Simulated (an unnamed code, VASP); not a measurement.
# One calculation of Bi4BN3, two programs

```xyz
8
Lattice="5.5999 0.0000 0.0000 0.0000 5.5999 0.0000 0.0000 0.0000 5.5999" Properties=species:S:1:pos:R:3 pbc="T T T"
B     0.0000    0.0000    0.0000
Bi    1.3760    1.3760    1.3760
Bi    1.3760    4.2239    4.2239
Bi    4.2239    1.3760    4.2239
Bi    4.2239    4.2239    1.3760
N     0.0000    0.0000    2.7999
N     0.0000    2.7999    0.0000
N     2.7999    0.0000    0.0000
```

Change from the starting cell: species swapped into the Li3SbS4 type (P-43m, No. 215).

Alike in both runs: functional PBE; k mesh 2 × 2 × 2; occupations gaussian, width 0.15 eV; no spin polarisation.

The unnamed code relaxed the structure, and its values are those at the end. VASP's run is a single point on that final structure, the one shown.

```csv
,VASP,unnamed code
version,VASP 6.6.1,unnamed code
potentials or method,"VASP PAW PBE potentials, release 64 (B, Bi_d, N)","scalar-relativistic, plane waves, PAW"
plane-wave cutoff (eV),600,420
valence electrons in the cell,78,78
```

|  | VASP | unnamed code | unnamed code less VASP |
| --- | --- | --- | --- |
| gap on the k mesh at the Fermi level (eV) | none | none | - |
| pressure (GPa) | -0.6 | -0.6 | +0.02 |
| rms of the force components (eV/Å) | 0.014 | 0.020 | +0.0065 |

A gap of «none» marks a metal or a gap that the smearing closes. The functional is the same, so the differences come from potentials, cutoffs and numerics.

The k mesh is coarse, so the values compare programs but aren't converged. Neither program's run includes spin-orbit coupling.

Run times:

|  | unnamed code | VASP |
| --- | --- | --- |
| wall time | 12 s | not given |
| run on | 1 thread | 1 core |
| processor | Intel Xeon Platinum 8375C (Ice Lake) | Intel Xeon 8481C |
| launch command | `dft run input.yaml --threads 1 --pin off --max-ram 2560MiB --backend cpu --events-out ev --progress --plain --runs-dir out` | `mpirun -np 1 vasp_std > vasp.out` |

Each run was timed once on a host shared with other jobs, which can slow it. The unnamed code's time covers its whole relaxation, of 5 steps. The unnamed code was a development build.
